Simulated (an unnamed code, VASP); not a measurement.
**One calculation of Ti, two programs**

```
CELL_PARAMETERS angstrom
0.00000 2.15668 1.58365
2.15668 0.00000 1.58365
2.15668 2.15668 0.00000
ATOMIC_POSITIONS crystal
Ti 0.00000 0.00000 0.00000
```

Alike in both runs: task single point; functional LDA; k mesh 22 × 22 × 22; occupations gaussian, width 0.15 eV; no spin polarisation.

```csv
,VASP,unnamed code
version,VASP 6.6.1,unnamed code
potentials or method,"VASP PAW LDA potentials, release 64 (Ti_sv), cutoff 520 eV","scalar-relativistic, plane waves, PAW"
valence electrons in the cell,12,12
```

VASP gave:

| Item | Value |
| --- | --- |
| gap on the k mesh at the Fermi level (eV) | none |
| pressure (GPa) | 9.8 |
| traceless stress, the component that is largest in VASP (GPa) | 0.16 |

Task: What did the unnamed code give for the same quantities?

Result: gap on the k mesh at the Fermi level (eV): none; pressure (GPa): 10.0; traceless stress, the component that is largest in VASP (GPa): 0.14.

LDA's correlation is that of Perdew and Zunger in VASP and of Perdew and Wang (1992) in the unnamed code. A gap of «none» marks a metal or a gap that the smearing closes.

Cost of the runs:

|  | VASP | unnamed code |
| --- | --- | --- |
| wall time | not given | 3.2 s |
| run on | 1 core | 1 thread |
| processor | Intel Xeon Platinum 8488C (Sapphire Rapids) | AMD EPYC 9R45 (Zen 5) |
| launch command | `mpirun -np 1 vasp_std > vasp.out` | `dft run input.yaml --threads 1 --pin off --max-ram 2048MiB --backend cpu --events-out ev --progress --plain --runs-dir out` |

Each run was timed once on a shared host, so it is rough. A run may also have computed things that aren't shown. The unnamed code was a development build.
